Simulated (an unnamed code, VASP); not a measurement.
## Two plane-wave programs on AlH2

```
Al H
1.0
     4.48529    0.00000    0.00000
    -2.24265    3.88438    0.00000
     0.00000    0.00000    3.74655
Al H
2 4
Direct
  0.33333 0.66667 0.00000
  0.66667 0.33333 0.00000
  0.50000 0.00000 0.00000
  0.00000 0.50000 0.00000
  0.50000 0.50000 0.00000
  0.00000 0.00000 0.50000
```

Alike in both runs: task relaxation of cell and atoms; functional PBE; k mesh 6 × 6 × 4; occupations gaussian, width 0.1 eV; no spin polarisation.

|  | VASP | unnamed code |
| --- | --- | --- |
| version | VASP 6.6.1 | unnamed code |
| potentials or method | VASP PAW PBE potentials, release 64 (Al, H), cutoff 600 eV | scalar-relativistic, plane waves, PAW |
| valence electrons in the cell | 10 | 10 |

VASP gave:

```
gap on the k mesh at the Fermi level, each at its own relaxed structure (eV) : none
relaxed volume (Å³/atom)                                                     : 13.31
relaxed cell length with the largest relative difference (Å)                 : 5.911
```

**Question.** Estimate the unnamed code's values.

**Answer.** gap on the k mesh at the Fermi level, each at its own relaxed structure (eV): none; relaxed volume (Å³/atom): 13.42; relaxed cell length with the largest relative difference (Å): 5.933.

A gap of «none» marks a metal or a gap that the smearing closes.

The k mesh is coarse, so the values compare programs but aren't converged. Noted on VASP's run: the volume moved by over 15 %.

Time and hardware:

- unnamed code: 9.3 s of wall time on 1 thread of an Intel Xeon 6975P-C (Granite Rapids), started by `dft run input.yaml --threads 1 --pin off --max-ram 2560MiB --backend cpu --events-out ev --progress --plain --runs-dir out`.

Each time is that of a single run on a shared host, so it is rough. The unnamed code's time covers its whole relaxation, of 13 steps. The unnamed code was a development build. These times show the scale of the cost.
